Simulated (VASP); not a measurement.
Runs of VASP 6.6.1 on NaI. It takes space group Pm-3m (No. 221, cubic). The conventional cell has a = 4.041 Å, b = 4.041 Å, c = 4.041 Å, α = 90.00°, β = 90.00°, γ = 90.00°. Na (site symmetry m-3m) has 8 I at 3.50 Å and 6 Na at 4.04 Å within 4.6 Å. Within 4.6 Å of I (site symmetry m-3m) lie 8 Na at 3.50 Å and 6 I at 4.04 Å. 

| level | potentials or basis | k mesh | cutoff (eV) | grid for exact exchange (PRECFOCK) | share of exact exchange | screening parameter | gap on the mesh (eV) | pressure (GPa) |
| --- | --- | --- | --- | --- | --- | --- | --- | --- |
| PBE-based global hybrid with 15 % exact exchange | VASP PAW PBE potentials, release 64 (Na_pv, I) | 4 × 4 × 4 | 400 | Normal | 0.15 | - | 3.26 | 0.1 |
| HSE06 | VASP PAW PBE potentials, release 64 (Na_pv, I) | 4 × 4 × 4 | 400 | Normal | 0.25 | 0.2079 1/Å | (a) | 0.1 |
| LDA | VASP PAW LDA potentials, release 64 (Na_pv, I) | 2 × 2 × 2 | 500 | - | - | - | 1.79 | 2.4 |
| PBE-based global hybrid with 50 % exact exchange | VASP PAW PBE potentials, release 64 (Na_pv, I) | 4 × 4 × 4 | 400 | Normal | 0.5 | - | 5.62 | -0.4 |
| r2SCAN | VASP PAW PBE potentials, release 64 (Na_pv, I) | 4 × 4 × 4 | 550 | - | - | - | (b) | 0.1 |

Alike in all rows: task single point; no spin polarisation; cell as given; smearing gaussian 0.01 eV.

Task: Estimate the missing entries.

Result: (a) 3.22; (b) 3.06.

Caveats: some runs use coarse meshes; the structure was generated, so it needn't be the stable form of NaI; spin-orbit coupling is left out, which moves the levels of the heavy elements; the PAW data sets were made with another functional, which shifts forces and pressure a little (at least some runs).

A k mesh can miss the band edges, and the runs leave out spin-orbit coupling on I.

Time and hardware: 5 timed runs behind this (inputs of 2 atoms) needed 3.8 s to 3.3 min of wall time each (median 2.5 min), on one MPI rank of Intel Xeon Platinum 8259CL (Skylake/Cascade Lake). Of these: LDA single point, 3.8 s; r2SCAN single point, 26 s; HSE06 single point, 2.9 min. Launch command: `mpirun -np 1 vasp_std > vasp.out`. The times give a sense of scale, and aren't a controlled comparison. The hosts were shared with other jobs.
